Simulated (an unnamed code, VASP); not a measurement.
**Ta: VASP beside the unnamed code**

```
Ta
1.0
    -1.62767    1.62767    1.62767
     1.62767   -1.62767    1.62767
     1.62767    1.62767   -1.62767
Ta
1
Direct
  0.00000 0.00000 0.00000
```

Alike in both runs: task single point; functional LDA; k mesh 14 × 14 × 14; occupations gaussian, width 0.3 eV; no spin polarisation.

|  | VASP | unnamed code |
| --- | --- | --- |
| version | VASP 6.6.1 | unnamed code |
| potentials or method | VASP PAW LDA potentials, release 64 (Ta_pv), cutoff 520 eV | plane waves (420 eV) with PAW, scalar-relativistic |
| valence electrons in the cell | 11 | 13 |

```csv
,VASP,unnamed code,unnamed code less VASP
pressure (GPa),0.8,-0.1,-0.90
```

LDA's correlation is that of Perdew and Zunger in VASP and of Perdew and Wang (1992) in the unnamed code. VASP's potentials hold 11 valence electrons a cell and the unnamed code's 13, so a difference there can come from the potentials and not from the codes.

Neither program's run includes spin-orbit coupling.

Time and hardware:

|  | VASP | unnamed code |
| --- | --- | --- |
| wall time | not given | 0.73 s |
| run on | 1 core | 2 threads |
| processor | Intel Xeon 6975P-C | Arm Neoverse V1 |
| launch command | `mpirun -np 1 vasp_std > vasp.out` | `dft run input.yaml --threads 2 --pin off --max-ram 5120MiB --backend cpu --events-out ev --progress --plain --runs-dir out` |

Each run was timed once on a host shared with other jobs, which can slow it. A run may also have computed things that aren't shown. The unnamed code was a development build. These times show the scale of the cost.
